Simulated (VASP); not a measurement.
# BaTiO3 (Pm-3m) in VASP: single point with r2SCAN+U

Aim: the single point of BaTiO3 with r2SCAN+U.

All numbers are computed with VASP 6.6.1; they aren't measurements. Logs are shortened: lines on timing, memory, paths and dates and some standing lists are left out, and cuts for length are marked.

## Step 1: The cell of the first run

It takes space group Pm-3m (No. 221, cubic). The conventional cell has a = 4.060 Å, b = 4.060 Å, c = 4.060 Å, α = 90.00°, β = 90.00°, γ = 90.00°. Within 3.8 Å of Ba (site symmetry m-3m) lie 12 O at 2.87 Å and 8 Ti at 3.52 Å. Within 2.7 Å of Ti (site symmetry m-3m) lie 6 O at 2.03 Å. O (site symmetry 4/mmm) has 2 Ti at 2.03 Å within 2.7 Å. Within 2.7 Å of O (site symmetry 4/mmm) lie 2 Ti at 2.03 Å.

## Step 2: Single point, r2SCAN+U

Input file POSCAR:

```
BaTiO3
1.0
   -4.0601401400      0.0000000000     -4.0601401400
    0.0000000000     -4.0601401400      0.0000000000
   -4.0601401400      0.0000000000      4.0601401400
Ba Ti O
2 2 6
Direct
    0.0000000000      0.0000000000      0.0000000000
    0.5000000000      0.0000000000      0.5000000000
    0.0000000000      0.5000000000      0.5000000000
    0.5000000000      0.5000000000      0.0000000000
    0.7500000000      0.5000000000      0.2500000000
    0.2500000000      0.5000000000      0.7500000000
    0.0000000000      0.0000000000      0.5000000000
    0.5000000000      0.0000000000      0.0000000000
    0.7500000000      0.5000000000      0.7500000000
    0.2500000000      0.5000000000      0.2500000000
```

Input file INCAR.step1:

```
SYSTEM = BaTiO3
ALGO     = Normal         ! electronic algorithm
EDIFF    = 1E-5           ! SCF threshold, eV
ENCUT    = 660            ! plane-wave cutoff, eV
GGA      = PE             ! functional
GGA_COMPAT= .False.      
ISMEAR   = 0              ! smearing method
LASPH    = .True.         ! aspherical terms in the spheres
LCHARG   = .False.        ! write CHGCAR
LDAU     = .True.         ! DFT+U
LDAUJ    = 0 0 0        
LDAUL    = -1 2 -1        ! shell
LDAUTYPE = 2            
LDAUU    = 0 5.52 0       ! U, eV
LMAXMIX  = 4              ! l up to which the mixer works
LREAL    = .False.        ! projectors in reciprocal space
LWAVE    = .True.         ! write WAVECAR
NBANDS   = 51             ! bands
NELM     = 200            ! most SCF steps
PREC     = Accurate       ! precision mode
SIGMA    = 0.0126         ! smearing width, eV
```

Input file INCAR.step2:

```
SYSTEM = BaTiO3
ALGO     = Normal         ! electronic algorithm
EDIFF    = 1E-6           ! SCF threshold, eV
ENCUT    = 660            ! plane-wave cutoff, eV
GGA_COMPAT= .False.      
ISIF     = 2              ! what is computed and relaxed
ISMEAR   = 0              ! smearing method
ISTART   = 1            
LASPH    = .True.         ! aspherical terms in the spheres
LCHARG   = .False.        ! write CHGCAR
LDAU     = .True.         ! DFT+U
LDAUJ    = 0 0 0        
LDAUL    = -1 2 -1        ! shell
LDAUPRINT= 1            
LDAUTYPE = 2            
LDAUU    = 0 5.52 0       ! U, eV
LMAXMIX  = 4              ! l up to which the mixer works
LMIXTAU  = .True.       
LREAL    = .False.        ! projectors in reciprocal space
LWAVE    = .False.        ! write WAVECAR
METAGGA  = R2SCAN         ! meta-GGA
NBANDS   = 51             ! bands
NELM     = 200            ! most SCF steps
PREC     = Accurate       ! precision mode
SIGMA    = 0.0126         ! smearing width, eV
```

Input file KPOINTS:

```
k-points
0
Gamma
  5 6 5
  0 0 0
```

Potentials or basis: VASP PAW PBE potentials, release 64 (Ba_sv, Ti_sv, O).

Command:

```bash
$ cat potpaw_PBE.64/Ba_sv/POTCAR potpaw_PBE.64/Ti_sv/POTCAR potpaw_PBE.64/O/POTCAR > POTCAR
$ cp INCAR.step1 INCAR
$ mpirun -np 1 vasp_std > vasp.out
$ cp INCAR.step2 INCAR
$ mpirun -np 1 vasp_std > vasp.out
```

OUTCAR:

```text
SYSTEM = BaTiO3
   EDIFF = 1E-6
   ENCUT = 660
   ISIF = 2
   ISMEAR = 0
   ISTART = 1
   LASPH = .True.
   LREAL = .False.
   METAGGA = R2SCAN
   NELM = 200
   PREC = Accurate

 ion  position               nearest neighbor table
   1  0.000  0.000  0.000-   5 2.87   6 2.87   7 2.87   8 2.87   9 2.87  10 2.87   7 2.87   5 2.87
                             6 2.87   9 2.87  10 2.87   8 2.87   4 3.52   3 3.52   3 3.52   3 3.52
   2  0.500  0.000  0.500-   5 2.87   6 2.87   7 2.87   8 2.87   9 2.87  10 2.87   8 2.87   5 2.87
                             6 2.87   9 2.87  10 2.87   7 2.87   4 3.52   4 3.52   3 3.52   3 3.52
   3  0.000  0.500  0.500-   5 2.03   6 2.03   7 2.03   9 2.03  10 2.03   7 2.03   1 3.52   1 3.52
                             1 3.52   2 3.52   2 3.52   1 3.52   2 3.52   2 3.52
   4  0.500  0.500  0.000-   5 2.03   6 2.03   8 2.03   9 2.03  10 2.03   8 2.03   1 3.52   2 3.52
                             1 3.52   2 3.52   2 3.52   2 3.52   1 3.52   1 3.52
   5  0.750  0.500  0.250-   3 2.03   4 2.03   1 2.87   2 2.87   1 2.87   2 2.87
   6  0.250  0.500  0.750-   3 2.03   4 2.03   1 2.87   2 2.87   1 2.87   2 2.87
   7  0.000  0.000  0.500-   3 2.03   3 2.03   1 2.87   1 2.87   2 2.87   2 2.87
   8  0.500  0.000  0.000-   4 2.03   4 2.03   1 2.87   2 2.87   2 2.87   1 2.87
   9  0.750  0.500  0.750-   3 2.03   4 2.03   1 2.87   2 2.87   1 2.87   2 2.87
  10  0.250  0.500  0.250-   3 2.03   4 2.03   1 2.87   2 2.87   1 2.87   2 2.87

  LATTYP: Found a simple tetragonal cell.
 ALAT       =     5.7419052511
 C/A-ratio  =     0.7071067812

  Lattice vectors:

 A1 = (   4.0601401400,   0.0000000000,   4.0601401400)
 A2 = (  -4.0601401400,   0.0000000000,   4.0601401400)
 A3 = (   0.0000000000,  -4.0601401400,   0.0000000000)

Analysis of symmetry for initial positions (statically):
=====================================================================
 Subroutine PRICEL returns following result:

  LATTYP: Found a simple cubic cell.
 ALAT       =     4.0601401400

  Lattice vectors:

 A1 = (   0.0000000000,   0.0000000000,  -4.0601401400)
 A2 = (   0.0000000000,  -4.0601401400,   0.0000000000)
 A3 = (  -4.0601401400,   0.0000000000,   0.0000000000)

   2 primitive cells build up your supercell.

 Routine SETGRP: Setting up the symmetry group for a
 simple tetragonal supercell.

 Subroutine GETGRP returns: Found 16 space group operations
 (whereof 16 operations were pure point group operations)
 out of a pool of 16 trial point group operations.

The static configuration has the point symmetry D_4h.

Analysis of symmetry for dynamics (positions and initial velocities):
=====================================================================
 Subroutine PRICEL returns following result:

  LATTYP: Found a simple cubic cell.
 ALAT       =     4.0601401400

  Lattice vectors:

 A1 = (   0.0000000000,   0.0000000000,  -4.0601401400)
 A2 = (   0.0000000000,  -4.0601401400,   0.0000000000)
 A3 = (  -4.0601401400,   0.0000000000,   0.0000000000)

   2 primitive cells build up your supercell.

 Routine SETGRP: Setting up the symmetry group for a
 simple tetragonal supercell.

 Subroutine GETGRP returns: Found 16 space group operations
 (whereof 16 operations were pure point group operations)
 out of a pool of 16 trial point group operations.

The dynamic configuration has the point symmetry D_4h.

 Subroutine INISYM returns: Found 16 space group operations
 (whereof 16 operations are pure point group operations),
 and found     2 'primitive' translations

[... 132 lines left out ...]
   LEPSILON=     F    determine dielectric tensor
   LRPA    =     F    only Hartree local field effects (RPA)
 non-spin polarized calculation
 Gauss-broadening in eV      SIGMA  =   0.01
  energy-cutoff  :      660.00
  volume of cell :      133.86
 maximum number of plane-waves:      5176
   NGX = 25   NGY = 17   NGZ = 25

atom =   3  type =  2  l = 2

 onsite density matrix

spin component  1

  0.0863  0.0000  0.0000  0.0000 -0.0000
  0.0000  0.0863 -0.0000  0.0000 -0.0000
  0.0000 -0.0000  0.2218 -0.0000 -0.0000
  0.0000  0.0000 -0.0000  0.0863  0.0000
 -0.0000 -0.0000 -0.0000  0.0000  0.2218

spin component  2

  0.0863  0.0000  0.0000  0.0000 -0.0000
  0.0000  0.0863 -0.0000  0.0000 -0.0000
  0.0000 -0.0000  0.2218 -0.0000 -0.0000
  0.0000  0.0000 -0.0000  0.0863  0.0000
 -0.0000 -0.0000 -0.0000  0.0000  0.2218

 occupancies and eigenvectors

  o =  0.0863  v =  0.0000 -0.0000  0.0000 -1.0000 -0.0000  0.0000  0.0000  0.0000  0.0000  0.0000      0.0000  0.0000  0.0000  0.0000  0.0000  0.0000  0.0000  0.0000  0.0000  0.0000
  o =  0.0863  v =  0.0000  0.0000  0.0000  0.0000  0.0000  0.0000 -0.0000  0.0000 -1.0000 -0.0000      0.0000  0.0000  0.0000  0.0000  0.0000  0.0000  0.0000  0.0000  0.0000  0.0000
  o =  0.0863  v =  0.0000  0.0000  0.0000  0.0000  0.0000  1.0000  0.0000  0.0000  0.0000  0.0000      0.0000  0.0000  0.0000  0.0000  0.0000  0.0000  0.0000  0.0000  0.0000  0.0000
  o =  0.0863  v =  1.0000  0.0000  0.0000  0.0000  0.0000  0.0000  0.0000  0.0000  0.0000  0.0000      0.0000  0.0000  0.0000  0.0000  0.0000  0.0000  0.0000  0.0000  0.0000  0.0000
  o =  0.0863  v =  0.0000  1.0000  0.0000 -0.0000  0.0000  0.0000  0.0000  0.0000  0.0000  0.0000      0.0000  0.0000  0.0000  0.0000  0.0000  0.0000  0.0000  0.0000  0.0000  0.0000
  o =  0.0863  v =  0.0000  0.0000  0.0000  0.0000  0.0000  0.0000  1.0000  0.0000 -0.0000  0.0000      0.0000  0.0000  0.0000  0.0000  0.0000  0.0000  0.0000  0.0000  0.0000  0.0000
  o =  0.2218  v =  0.0000 -0.0000  0.5000 -0.0000  0.8660  0.0000  0.0000  0.0000  0.0000  0.0000      0.0000  0.0000  0.0000  0.0000  0.0000  0.0000  0.0000  0.0000  0.0000  0.0000
  o =  0.2218  v =  0.0000  0.0000  0.0000  0.0000  0.0000  0.0000 -0.0000  0.5000 -0.0000  0.8660      0.0000  0.0000  0.0000  0.0000  0.0000  0.0000  0.0000  0.0000  0.0000  0.0000
  o =  0.2218  v =  0.0000  0.0000  0.0000  0.0000  0.0000  0.0000  0.0000  0.8660  0.0000 -0.5000      0.0000  0.0000  0.0000  0.0000  0.0000  0.0000  0.0000  0.0000  0.0000  0.0000
  o =  0.2218  v =  0.0000  0.0000  0.8660  0.0000 -0.5000  0.0000  0.0000  0.0000  0.0000  0.0000      0.0000  0.0000  0.0000  0.0000  0.0000  0.0000  0.0000  0.0000  0.0000  0.0000

atom =   4  type =  2  l = 2

 onsite density matrix

spin component  1

  0.0863 -0.0000  0.0000  0.0000 -0.0000
 -0.0000  0.0863 -0.0000  0.0000 -0.0000
  0.0000 -0.0000  0.2218 -0.0000 -0.0000
  0.0000  0.0000 -0.0000  0.0863 -0.0000
 -0.0000 -0.0000 -0.0000 -0.0000  0.2218

spin component  2

  0.0863 -0.0000  0.0000  0.0000 -0.0000
 -0.0000  0.0863 -0.0000  0.0000 -0.0000
  0.0000 -0.0000  0.2218 -0.0000 -0.0000
  0.0000  0.0000 -0.0000  0.0863 -0.0000
 -0.0000 -0.0000 -0.0000 -0.0000  0.2218

 occupancies and eigenvectors

  o =  0.0863  v =  0.0000  0.0000 -0.0000  1.0000 -0.0000  0.0000  0.0000  0.0000  0.0000  0.0000      0.0000  0.0000  0.0000  0.0000  0.0000  0.0000  0.0000  0.0000  0.0000  0.0000
  o =  0.0863  v =  0.0000  0.0000  0.0000  0.0000  0.0000  0.0000  0.0000 -0.0000  1.0000 -0.0000      0.0000  0.0000  0.0000  0.0000  0.0000  0.0000  0.0000  0.0000  0.0000  0.0000
  o =  0.0863  v =  1.0000  0.0000  0.0000  0.0000  0.0000  0.0000  0.0000  0.0000  0.0000  0.0000      0.0000  0.0000  0.0000  0.0000  0.0000  0.0000  0.0000  0.0000  0.0000  0.0000
  o =  0.0863  v =  0.0000  0.0000  0.0000  0.0000  0.0000  1.0000  0.0000  0.0000  0.0000  0.0000      0.0000  0.0000  0.0000  0.0000  0.0000  0.0000  0.0000  0.0000  0.0000  0.0000
  o =  0.0863  v =  0.0000 -1.0000  0.0000  0.0000  0.0000  0.0000  0.0000  0.0000  0.0000  0.0000      0.0000  0.0000  0.0000  0.0000  0.0000  0.0000  0.0000  0.0000  0.0000  0.0000
  o =  0.0863  v =  0.0000  0.0000  0.0000  0.0000  0.0000  0.0000 -1.0000  0.0000  0.0000  0.0000      0.0000  0.0000  0.0000  0.0000  0.0000  0.0000  0.0000  0.0000  0.0000  0.0000
  o =  0.2218  v =  0.0000  0.0000  0.0000  0.0000  0.0000  0.0000  0.0000 -0.5000 -0.0000 -0.8660      0.0000  0.0000  0.0000  0.0000  0.0000  0.0000  0.0000  0.0000  0.0000  0.0000
  o =  0.2218  v =  0.0000  0.0000 -0.5000 -0.0000 -0.8660  0.0000  0.0000  0.0000  0.0000  0.0000      0.0000  0.0000  0.0000  0.0000  0.0000  0.0000  0.0000  0.0000  0.0000  0.0000
  o =  0.2218  v =  0.0000  0.0000 -0.8660 -0.0000  0.5000  0.0000  0.0000  0.0000  0.0000  0.0000      0.0000  0.0000  0.0000  0.0000  0.0000  0.0000  0.0000  0.0000  0.0000  0.0000
  o =  0.2218  v =  0.0000  0.0000  0.0000  0.0000  0.0000  0.0000  0.0000 -0.8660 -0.0000  0.5000      0.0000  0.0000  0.0000  0.0000  0.0000  0.0000  0.0000  0.0000  0.0000  0.0000

 number of electron      80.0000008 magnetization

 Free energy of the ion-electron system (eV)
  ---------------------------------------------------
  ext. energy  EPLUGINS =         0.00000000
  ---------------------------------------------------
  free energy    TOTEN  =      -141.56176663 eV

  energy without entropy =     -141.56176663  energy(sigma->0) =     -141.56176663

 E-fermi :   3.5762     XC(G=0): -11.6844

 val. band max:        3.3924835897   @ k =   0.0000   0.5000   0.0000
 cond. band min:       6.1585003511   @ k =   0.0000   0.0000   0.0000
 fundamental gap:      2.7660167614
 Fermi energy:         3.5761950548

 k-point     1 :       0.0000    0.0000    0.0000
  band No.  band energies     occupation
      1     -57.2080      2.00000
      2     -57.2066      2.00000
      3     -32.3051      2.00000
      4     -32.3051      2.00000
      5     -32.2695      2.00000
      6     -32.2695      2.00000
[... 1285 lines left out ...]
     50      11.0278      0.00000
     51      11.5072      0.00000

------------------------ aborting loop because EDIFF is reached ----------------------------------------

  FORCE on cell =-STRESS in cart. coord.  units (eV):
  Direction    XX          YY          ZZ          XY          YZ          ZX
  --------------------------------------------------------------------------------------
  -------------------------------------------------------------------------------------
  Total       -2.2255521     -2.2205799     -2.2255521      0.0000000      0.0000000      0.0000000
  in kB      -26.6376112    -26.5780988    -26.6376112      0.0000000      0.0000000      0.0000000
  external PRESSURE =     -26.6177737 kB  Pullay stress =       0.0000000 kB

 VOLUME and BASIS-vectors are now :
 -----------------------------------------------------------------------------
  energy-cutoff  :      660.00
  volume of cell :      133.86
      direct lattice vectors                 reciprocal lattice vectors
    -4.060140140  0.000000000 -4.060140140    -0.123148459  0.000000000 -0.123148459
     0.000000000 -4.060140140  0.000000000     0.000000000 -0.246296917  0.000000000
    -4.060140140  0.000000000  4.060140140    -0.123148459  0.000000000  0.123148459

 POSITION                                       TOTAL-FORCE (eV/Angst)
 -----------------------------------------------------------------------------------
      0.00000      0.00000      0.00000        -0.000000      0.000000      0.000000
     -4.06014      0.00000      0.00000        -0.000000      0.000000      0.000000
     -2.03007     -2.03007      2.03007         0.000000     -0.000000     -0.000000
     -2.03007     -2.03007     -2.03007         0.000000      0.000000     -0.000000
     -4.06014     -2.03007     -2.03007        -0.000000     -0.000000     -0.000000
     -4.06014     -2.03007      2.03007        -0.000000     -0.000000      0.000000
     -2.03007      0.00000      2.03007        -0.000000      0.000000     -0.000000
     -2.03007      0.00000     -2.03007        -0.000000      0.000000     -0.000000
     -6.09021     -2.03007      0.00000        -0.000000     -0.000000      0.000000
     -2.03007     -2.03007      0.00000         0.000000     -0.000000      0.000000
 -----------------------------------------------------------------------------------
    total drift:                               -0.000000     -0.000000      0.000000

  FREE ENERGIE OF THE ION-ELECTRON SYSTEM (eV)
  ---------------------------------------------------
  free  energy   TOTEN  =      -141.5617666250 eV

  energy  without entropy=     -141.5617666250  energy(sigma->0) =     -141.56176663
```

Wall time 25 min (1 thread of Oxide Virtual Turin-like, shared host); peak memory 0.4 GiB.

What came out:

```
Free energy            : -141.5618 eV
Pressure               : -2.7 GPa
Band gap on the k mesh : 2.77 eV
```

Levels at points of the mesh, in eV from the valence-band top:
```tsv
k point	band 36	band 37	band 38	band 39	band 40	band 41	band 42	band 43	band 44	band 45
(0.00, 0.00, 0.00)	-0.93	-0.25	-0.25	-0.25	-0.08	2.77	2.77	2.77	3.99	3.99
(0.00, 0.50, 0.00)	-0.83	-0.83	0.00	0.00	0.00	2.94	3.99	4.31	4.31	4.97
```

Eigenvalues of the final occupation matrices:
```
    site  spin  trace               eigenvalues
site 3 d     1   0.70  0.09 0.09 0.09 0.22 0.22
site 3 d     2   0.70  0.09 0.09 0.09 0.22 0.22
site 4 d     1   0.70  0.09 0.09 0.09 0.22 0.22
site 4 d     2   0.70  0.09 0.09 0.09 0.22 0.22
```

Caveat: the PAW data sets were made with another functional, which shifts forces and pressure a little; spin-orbit coupling is left out, which moves the levels of the heavy elements. A k mesh can miss the band edges.
